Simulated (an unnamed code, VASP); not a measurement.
# One calculation of AlGa3N4, two programs

The input INCAR:

```
SYSTEM = AlGa3N4
  PREC = Accurate
  ENCUT = 520
  EDIFF = 1E-6
  ISMEAR = 0
  SIGMA = 0.05
  LREAL = .False.
  LASPH = .True.
  NELM = 60
  ALGO = Normal
  ISIF = 2
  LWAVE = .False.
  LCHARG = .False.
  GGA = CA
  NBANDS = 41
```

KPOINTS

```
Automatic mesh
0
Gamma
  6 6 6
  0 0 0
```

POSCAR

```
AlGa3N4
1.0
    4.6138190286     -0.2709413772     -0.2709413772
   -0.2709413772      4.6138190286     -0.2709413772
   -0.2709413772     -0.2709413772      4.6138190286
Al Ga N
1 3 4
Direct
    0.0000000000      0.0000000000      0.0000000000
    0.5000000000      0.5000000000      0.0000000000
    0.5000000000      0.0000000000      0.5000000000
    0.0000000000      0.5000000000      0.5000000000
    0.7548078379      0.7548078379      0.2451921621
    0.7548078379      0.2451921621      0.7548078379
    0.2451921621      0.7548078379      0.7548078379
    0.2451921621      0.2451921621      0.2451921621
```

Input for the unnamed code:

```yaml
crystal:
  lattice:
    - [4.6138190286, -0.2709413772, -0.2709413772]
    - [-0.2709413772, 4.6138190286, -0.2709413772]
    - [-0.2709413772, -0.2709413772, 4.6138190286]
  atoms:
    - { symbol: Al, position: [0.0, 0.0, 0.0] }
    - { symbol: Ga, position: [0.5, 0.5, 0.0] }
    - { symbol: Ga, position: [0.5, 0.0, 0.5] }
    - { symbol: Ga, position: [0.0, 0.5, 0.5] }
    - { symbol: "N", position: [0.7548078379, 0.7548078379, 0.2451921621] }
    - { symbol: "N", position: [0.7548078379, 0.2451921621, 0.7548078379] }
    - { symbol: "N", position: [0.2451921621, 0.7548078379, 0.7548078379] }
    - { symbol: "N", position: [0.2451921621, 0.2451921621, 0.2451921621] }
basis:
  ecutwfc: 520.0
kpoints:
  mp_grid: { grid: [6, 6, 6] }
hamiltonian:
  xc: lda
  pseudopotentials: { kind: paw, paw: { folder: soft_1 } }
scf:
  occupations: { method: gaussian, width: 0.05 }
output:
  forces: true
  stress: true
  eigenvalues: true
```

Alike in both runs: task single point; functional LDA; k mesh 6 × 6 × 6; occupations gaussian, width 0.05 eV; no spin polarisation.

|  | VASP | unnamed code |
| --- | --- | --- |
| version | VASP 6.6.1 | unnamed code |
| potentials or method | VASP PAW LDA potentials, release 64 (Al, Ga_d, N), cutoff 520 eV | scalar-relativistic, plane waves, PAW |
| valence electrons in the cell | 62 | 62 |

```csv
,VASP,unnamed code,unnamed code less VASP
gap on the k mesh at the Fermi level (eV),1.14,1.14,+0.002
least direct gap on the mesh (eV),1.14,1.14,+0.002
pressure (GPa),-9.1,-9.8,-0.69
"traceless stress, the component that is largest in VASP (GPa)",21.85,21.52,-0.325
rms of the force components (eV/Å),1.432,1.387,-0.0445
```

LDA's correlation is that of Perdew and Zunger in VASP and of Perdew and Wang (1992) in the unnamed code. Atom by atom the forces differ by 0.045 eV/Å (rms over components).

Time and hardware:

|  | unnamed code | VASP |
| --- | --- | --- |
| wall time | 7.3 s | not given |
| run on | 2 threads | 1 core |
| processor | Arm Neoverse V2 | Intel Xeon 6975P-C (Granite Rapids) |
| launch command | `dft run input.yaml --threads 2 --pin off --max-ram 4096MiB --backend cpu --events-out ev --progress --plain --runs-dir out` | `mpirun -np 1 vasp_std > vasp.out` |

Each time is that of a single run on a host shared with other jobs, which can slow it. A run may also have computed things that aren't shown. The unnamed code was a development build. These times show the scale of the cost.
